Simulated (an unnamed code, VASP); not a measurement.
# Two plane-wave programs on TaF3

The input INCAR:

```
SYSTEM = TaF3
ALGO = Normal
EDIFF = 1E-7
EDIFFG = -0.01
ENCUT = 700
GGA = PE
GGA_COMPAT = .False.
IBRION = 2
ISIF = 3
ISMEAR = -1
LASPH = .True.
LCHARG = .False.
LDAU = .True.
LDAUJ = 0 0
LDAUL = 2 -1
LDAUPRINT = 1
LDAUTYPE = 2
LDAUU = 6 0
LMAXMIX = 4
LREAL = .False.
LWAVE = .False.
NELM = 200
NELMIN = 4
NSW = 60
PREC = Accurate
SIGMA = 0.05
```

The input KPOINTS:

```
k-points
0
Gamma
  7 7 7
  0 0 0
```

File POSCAR:

```
TaF3
1.0
    3.9012000000      0.0000000000      0.0000000000
    0.0000000000      3.9012000000      0.0000000000
    0.0000000000      0.0000000000      3.9012000000
Ta F
1 3
Direct
    0.0000000000      0.0000000000      0.0000000000
    0.0000000000      0.0000000000      0.5000000000
    0.0000000000      0.5000000000      0.0000000000
    0.5000000000      0.0000000000      0.0000000000
```

Contents of input.yaml:

```yaml
crystal:
  lattice:
    - [3.9012, 0.0, 0.0]
    - [0.0, 3.9012, 0.0]
    - [0.0, 0.0, 3.9012]
  atoms:
    - { symbol: Ta, position: [0.0, 0.0, 0.0] }
    - { symbol: F, position: [0.0, 0.0, 0.5] }
    - { symbol: F, position: [0.0, 0.5, 0.0] }
    - { symbol: F, position: [0.5, 0.0, 0.0] }
hamiltonian:
  xc: pbe
  pseudopotentials: { kind: paw }
  hubbard: { sites: [{ species: Ta, l: d, u_eff: 6.0 }] }
kpoints:
  mp_grid: { grid: [7, 7, 7] }
scf:
  occupations: { method: fermi_dirac, width: 0.05 }
output:
  forces: true
  stress: true
  eigenvalues: true
  write_density: true
  write_potential: true
  elf: true
  volumetric_format: npy
relax:
  f_tol: 0.01
  max_steps: 40
  cell: { stress_tol: 0.05 }
```

Alike in both runs: task relaxation of cell and atoms; functional PBE; k mesh 7 × 7 × 7; occupations fermi-dirac, width 0.05 eV; no spin polarisation; Hubbard terms Ta d U = 6.0 eV.

|  | VASP | unnamed code |
| --- | --- | --- |
| version | VASP 6.6.1 | unnamed code |
| potentials or method | VASP PAW PBE potentials, release 64 (Ta_sv_GW, F) | unnamed-code PAW |
| plane-wave cutoff (eV) | 700 | 420 |
| valence electrons in the cell | 34 | 34 |

The unnamed code gave:

| Quantity | Value |
| --- | --- |
| gap on the k mesh at the Fermi level, each at its own relaxed structure (eV) | none |
| relaxed volume (Å³/atom) | 18.03 |
| relaxed length of the cell vector where the two differ most in proportion (Å) | 4.163 |

Problem. Which values does VASP return?

Solution. gap on the k mesh at the Fermi level, each at its own relaxed structure (eV): none; relaxed volume (Å³/atom): 18.37; relaxed length of the cell vector where the two differ most in proportion (Å): 4.188.

The programs project onto different local orbitals, so the same U acts differently, and such runs can settle in different states. A gap of «none» marks a metal or a gap that the smearing closes.

Neither program's run includes spin-orbit coupling. Noted on VASP's run: the volume moved by over 15 %. Noted on the unnamed code's run: the volume moved by over 15 %; the plane-wave basis is chosen anew once the cell has moved, so the energies of steps on either side of that aren't comparable.

How long it took:

- unnamed code: 14 s of wall time on 2 threads of an Arm Neoverse V1, started by `dft run input.yaml --threads 2 --pin off --max-ram 5632MiB --backend cpu --events-out ev --progress --plain --runs-dir out`.

Each time is that of a single run on a host shared with other jobs, which can slow it. The unnamed code's time covers its whole relaxation, of 10 steps. The unnamed code was a development build. These times show the scale of the cost.
